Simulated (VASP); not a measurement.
# Sb (R-3m) in VASP: single point with r2SCAN

Aim: the single point of Sb with r2SCAN.

All numbers are computed with VASP 6.6.1; they aren't measurements. Logs are shortened: lines on timing, memory, paths and dates and some standing lists are left out, and cuts for length are marked.

**1. The cell of the first run**

It takes space group R-3m (No. 166, trigonal). Conventional cell: a = 4.342 Å, b = 4.342 Å, c = 11.599 Å, α = 90.00°, β = 90.00°, γ = 120.00°. Sb (site symmetry 3m) has 6 Sb at 2.92 to 3.45 Å within 3.8 Å.

**2. Single point, r2SCAN**

File POSCAR:

```
Sb
1.0
    2.1711713993      1.2535263918      3.8664378429
   -2.1711713993      1.2535263918      3.8664378429
    0.0000000000     -2.5070527836      3.8664378429
Sb
2
Direct
    0.2685874943      0.2685874943      0.2685874943
    0.7314125057      0.7314125057      0.7314125057
```

File INCAR.step1:

```
SYSTEM = Sb
  PREC = Accurate
  ENCUT = 550
  ISMEAR = 0
  SIGMA = 0.1
  LREAL = .False.
  LASPH = .True.
  NELM = 120
  NBANDS = 22
  GGA = PE
  ALGO = Normal
  EDIFF = 1E-5
  LWAVE = .True.
  LCHARG = .False.
  GGA_COMPAT = .False.
```

File INCAR.step2:

```
SYSTEM = Sb
  PREC = Accurate
  ENCUT = 550
  EDIFF = 1E-6
  ISMEAR = 0
  SIGMA = 0.1
  LREAL = .False.
  LASPH = .True.
  NELM = 120
  ALGO = Normal
  ISIF = 2
  LWAVE = .False.
  LCHARG = .False.
  METAGGA = R2SCAN
  LMIXTAU = .True.
  NBANDS = 22
  ISTART = 1
  GGA_COMPAT = .False.
```

File KPOINTS:

```
Automatic mesh
0
Gamma
  12 12 12
  0 0 0
```

Potentials or basis: VASP PAW PBE potentials, release 64 (Sb_d_GW).

The run is started by

```console
> cat potpaw_PBE.64/Sb_d_GW/POTCAR > POTCAR
> cp INCAR.step1 INCAR
> mpirun -np 1 vasp_std > vasp.out
> cp INCAR.step2 INCAR
> mpirun -np 1 vasp_std > vasp.out
```

OUTCAR:

```text
SYSTEM = Sb
   PREC = Accurate
   ENCUT = 550
   EDIFF = 1E-6
   ISMEAR = 0
   LREAL = .False.
   LASPH = .True.
   NELM = 120
   ISIF = 2
   METAGGA = R2SCAN
   ISTART = 1

 ion  position               nearest neighbor table
   1  0.269  0.269  0.269-   2 2.92   2 2.92   2 2.92
   2  0.731  0.731  0.731-   1 2.92   1 2.92   1 2.92

  LATTYP: Found a trigonal (rhomboedric) cell.
 ALAT       =     4.6081075566
 COS(alpha) =     0.5560101929

  Lattice vectors:

 A1 = (   2.1711713993,   1.2535263918,   3.8664378429)
 A2 = (  -2.1711713993,   1.2535263918,   3.8664378429)
 A3 = (   0.0000000000,  -2.5070527836,   3.8664378429)

Analysis of symmetry for initial positions (statically):
=====================================================================
 Subroutine PRICEL returns:
 Original cell was already a primitive cell.

 Routine SETGRP: Setting up the symmetry group for a
 trigonal (rhombohedral) supercell.

 Subroutine GETGRP returns: Found 12 space group operations
 (whereof 12 operations were pure point group operations)
 out of a pool of 12 trial point group operations.

The static configuration has the point symmetry D_3d.

Analysis of symmetry for dynamics (positions and initial velocities):
=====================================================================
 Subroutine PRICEL returns:
 Original cell was already a primitive cell.

 Routine SETGRP: Setting up the symmetry group for a
 trigonal (rhombohedral) supercell.

 Subroutine GETGRP returns: Found 12 space group operations
 (whereof 12 operations were pure point group operations)
 out of a pool of 12 trial point group operations.

The dynamic configuration has the point symmetry D_3d.

 Subroutine INISYM returns: Found 12 space group operations
 (whereof 12 operations are pure point group operations),
 and found     1 'primitive' translations

----------------------------------------------------------------------------------------

                                     Primitive cell

  volume of cell :      63.1379

  direct lattice vectors                    reciprocal lattice vectors
     2.171171399  1.253526392  3.866437843     0.230290432  0.132958243  0.086211998
    -2.171171399  1.253526392  3.866437843    -0.230290432  0.132958243  0.086211998
     0.000000000 -2.507052784  3.866437843     0.000000000 -0.265916486  0.086211998

  length of vectors
     4.608107557  4.608107557  4.608107557     0.279542638  0.279542638  0.279542638

  position of ions in fractional coordinates (direct lattice)
     0.268587494  0.268587494  0.268587494
     0.731412506  0.731412506  0.731412506

  ion indices of the primitive-cell ions
   primitive index   ion index
                 1           1
                 2           2

----------------------------------------------------------------------------------------

 KPOINTS: Automatic mesh

Automatic generation of k-mesh.
 Grid dimensions read from file:
 generate k-points for:   12   12   12

 Generating k-lattice:

  Cartesian coordinates                     Fractional coordinates (reciprocal lattice)
     0.019190869  0.011079854  0.007184333     0.083333333  0.000000000  0.000000000
    -0.019190869  0.011079854  0.007184333     0.000000000  0.083333333  0.000000000
     0.000000000 -0.022159707  0.007184333     0.000000000  0.000000000  0.083333333

  Length of vectors
     0.023295220  0.023295220  0.023295220

  Shift w.r.t. Gamma in fractional coordinates (k-lattice)
     0.000000000  0.000000000  0.000000000

 Subroutine IBZKPT returns following result:
 ===========================================

 Found    189 irreducible k-points:

 Following reciprocal coordinates:
            Coordinates               Weight
  0.000000  0.000000  0.000000      1.000000
  0.083333 -0.000000 -0.000000      6.000000
  0.166667 -0.000000  0.000000      6.000000
  0.250000 -0.000000  0.000000      6.000000
  0.333333  0.000000  0.000000      6.000000
  0.416667  0.000000 -0.000000      6.000000
[... 16 lines left out ...]
  0.500000  0.166667  0.000000     12.000000
 -0.416667  0.166667  0.000000     12.000000
 [... further k-points ...]
   k-points           NKPTS =    189   k-points in BZ     NKDIM =    189   number of bands    NBANDS=     22
   number of dos      NEDOS =    301   number of ions     NIONS =      2
   total plane-waves  NPLWV =  46656
   dimension x,y,z NGX =    36 NGY =   36 NGZ =   36
   dimension x,y,z NGXF=    72 NGYF=   72 NGZF=   72
   ions per type =               2
   NGX,Y,Z   is equivalent  to a cutoff of  12.99, 12.99, 12.99 a.u.
   NGXF,Y,Z  is equivalent  to a cutoff of  25.98, 25.98, 25.98 a.u.
 SYSTEM =  Sb
   PREC   = accura    normal or accurate (medium, high low for compatibility)
   ISTART =      1    job   : 0-new  1-cont  2-samecut
   ICHARG =      0    charge: 1-file 2-atom 10-const
   ISPIN  =      1    spin polarized calculation?
   LNONCOLLINEAR =      F non collinear calculations
   LSORBIT =      F    spin-orbit coupling
   LASPH  =      T    aspherical Exc in radial PAW
   ENCUT  =  550.0 eV  40.42 Ry    6.36 a.u.   8.81  8.81  8.81*2*pi/ulx,y,z
   NELM   =    120;   NELMIN=  2; NELMDL=  0     # of ELM steps
   EDIFF  = 0.1E-05   stopping-criterion for ELM
   LREAL  =      F    real-space projection
   EDIFFG = 0.1E-04   stopping-criterion for IOM
   NSW    =      0    number of steps for IOM
   IBRION =     -1    ionic relax: 0-MD 1-quasi-New 2-CG
   NFREE  =      0    steps in history (QN), initial steepest desc. (CG)
   ISIF   =      2    stress and relaxation
   ISYM   =      2    0-nonsym 1-usesym 2-fastsym
   POTIM  = 0.5000    time-step for ionic-motion
   TEBEG  =    0.0;   TEEND  =   0.0 temperature during run
   PSTRESS=    0.0 pullay stress
   NELECT =      30.0000    total number of electrons
   NUPDOWN=      -1.0000    fix difference up-down
   EMIN   =  10.00;   EMAX   =-10.00  energy-range for DOS
   EFERMI =   0.00;   METHOD = LEGACY
   ISMEAR =     0;   SIGMA  =   0.10  broadening in eV -4-tet -1-fermi 0-gaus
   EFERMI_NEDOS =   21; number of points for ismear=-14 and -15
   IALGO  =     38    algorithm
   IMIX   =      4    mixing-type and parameters
     AMIX     =   0.40;   BMIX     =  1.00
     AMIX_MAG =   1.60;   BMIX_MAG =  1.00
  volume/ion in A,a.u.               =      31.57       213.04
  Fermi-wavevector in a.u.,A,eV,Ry     =   1.277474  2.414075 22.203878  1.631939
  Thomas-Fermi vector in A             =   2.410071
   LORBIT       =      0    0 simple, 1 ext, 2 COOP (PROOUT), +10 PAW based schemes
   METAGGA = R2SCAN    functional components
   LHFCALC =     F    Hartree Fock is set to
   AEXX    =    0.0000 exact exchange contribution
   IVDW    =     0    specifies the selected vdW correction
   LEPSILON=     F    determine dielectric tensor
   LRPA    =     F    only Hartree local field effects (RPA)
 non-spin polarized calculation
 Gauss-broadening in eV      SIGMA  =   0.10
  energy-cutoff  :      550.00
  volume of cell :       63.14
 maximum number of plane-waves:      1872
   NGX = 17   NGY = 17   NGZ = 17

 number of electron      30.0000013 magnetization

 Free energy of the ion-electron system (eV)
  ---------------------------------------------------
  ext. energy  EPLUGINS =         0.00000000
  ---------------------------------------------------
  free energy    TOTEN  =       -51.45995564 eV

  energy without entropy =      -51.45933507  energy(sigma->0) =      -51.45964535

 E-fermi :   4.9395     XC(G=0): -10.4168

 val. band max:        4.9283300708   @ k =   0.3333   0.1667   0.1667
 cond. band min:       4.9763355840   @ k =   0.4167   0.0833   0.0833
 fundamental gap:      0.0480055132
 Fermi energy:         4.9394921993

 k-point     1 :       0.0000    0.0000    0.0000
  band No.  band energies     occupation
      1     -25.3831      2.00000
      2     -25.3831      2.00000
      3     -25.2943      2.00000
      4     -25.2943      2.00000
      5     -25.2621      2.00000
      6     -25.1792      2.00000
[... 14 lines left out ...]
     21      10.7121      0.00000
     22      12.0556      0.00000

 k-point     2 :       0.0833   -0.0000   -0.0000
  band No.  band energies     occupation
      1     -25.3807      2.00000
      2     -25.3792      2.00000
      3     -25.2930      2.00000
      4     -25.2919      2.00000
      5     -25.2606      2.00000
      6     -25.1810      2.00000
[... 14 lines left out ...]
     21      10.5128      0.00000
     22      12.6300      0.00000

 k-point     3 :       0.1667   -0.0000    0.0000
  band No.  band energies     occupation
      1     -25.3740      2.00000
      2     -25.3679      2.00000
      3     -25.2895      2.00000
      4     -25.2851      2.00000
      5     -25.2561      2.00000
      6     -25.1863      2.00000
[... 14 lines left out ...]
     21      10.7659      0.00000
     22      13.8314      0.00000

 k-point     4 :       0.2500   -0.0000    0.0000
  band No.  band energies     occupation
      1     -25.3642      2.00000
      2     -25.3500      2.00000
      3     -25.2847      2.00000
      4     -25.2744      2.00000
      5     -25.2487      2.00000
      6     -25.1947      2.00000
[... 14 lines left out ...]
     21      11.4248      0.00000
     22      15.4062      0.00000

 k-point     5 :       0.3333    0.0000    0.0000
  band No.  band energies     occupation
      1     -25.3534      2.00000
      2     -25.3275      2.00000
      3     -25.2797      2.00000
      4     -25.2611      2.00000
      5     -25.2392      2.00000
      6     -25.2081      2.00000
[... 417 lines left out ...]
 k-point    22 :       0.4167    0.1667   -0.0000
  band No.  band energies     occupation
      1     -25.3599      2.00000
      2     -25.3090      2.00000
      3     -25.2736      2.00000
      4     -25.2653      2.00000
      5     -25.2314      2.00000
      6     -25.2206      2.00000
[... 14 lines left out ...]
     21      14.2086      0.00000
     22      14.5300      0.00000

 k-point    23 :       0.5000    0.1667    0.0000
  band No.  band energies     occupation
      1     -25.3527      2.00000
      2     -25.2908      2.00000
      3     -25.2682      2.00000
      4     -25.2571      2.00000
      5     -25.2344      2.00000
      6     -25.2219      2.00000
[... 14 lines left out ...]
     21      14.0351      0.00000
     22      14.5957      0.00000

 k-point    24 :      -0.4167    0.1667    0.0000
  band No.  band energies     occupation
      1     -25.3518      2.00000
      2     -25.2766      2.00000
      3     -25.2671      2.00000
      4     -25.2535      2.00000
      5     -25.2377      2.00000
      6     -25.2366      2.00000
[... 14 lines left out ...]
     21      13.1367      0.00000
     22      15.2505      0.00000

 [... further k-points ...]
[... 5 lines left out ...]
  --------------------------------------------------------------------------------------
  -------------------------------------------------------------------------------------
  Total       -0.0207793     -0.0207793     -0.0130386      0.0000000      0.0000000      0.0000000
  in kB       -0.5272919     -0.5272919     -0.3308654      0.0000000      0.0000000      0.0000000
  external PRESSURE =      -0.4618164 kB  Pullay stress =       0.0000000 kB

 VOLUME and BASIS-vectors are now :
 -----------------------------------------------------------------------------
  energy-cutoff  :      550.00
  volume of cell :       63.14
      direct lattice vectors                 reciprocal lattice vectors
     2.171171399  1.253526392  3.866437843     0.230290432  0.132958243  0.086211998
    -2.171171399  1.253526392  3.866437843    -0.230290432  0.132958243  0.086211998
     0.000000000 -2.507052784  3.866437843     0.000000000 -0.265916486  0.086211998

 POSITION                                       TOTAL-FORCE (eV/Angst)
 -----------------------------------------------------------------------------------
      0.00000      0.00000      3.11543         0.000000      0.000000     -0.018116
      0.00000      0.00000      8.48388         0.000000     -0.000000      0.018116
 -----------------------------------------------------------------------------------
    total drift:                               -0.000000     -0.000000      0.000000

  FREE ENERGIE OF THE ION-ELECTRON SYSTEM (eV)
  ---------------------------------------------------
  free  energy   TOTEN  =       -51.4599556375 eV

  energy  without entropy=      -51.4593350683  energy(sigma->0) =      -51.45964535
```

It took 7.2 min on 1 thread of Intel Xeon 6975P-C (Granite Rapids), shared host; peak memory 0.42 GiB.

Results:

```yaml
Free_energy: -51.4600 eV
Pressure: 0.0 GPa
Largest_force: 0.018 eV/Å
Band_gap_on_the_k_mesh: zero (bands 15 and 16 overlap by 0.13 eV)
```

Forces on the atoms (eV/Å):
```
Sb   0.000  0.000 -0.018
Sb   0.000  0.000  0.018
```

Caveat: the PAW data sets were made with another functional, which shifts forces and pressure a little; spin-orbit coupling is left out, which moves the levels of the heavy elements.

The gap in the log of VASP goes by the Fermi energy; the results here count the filled bands.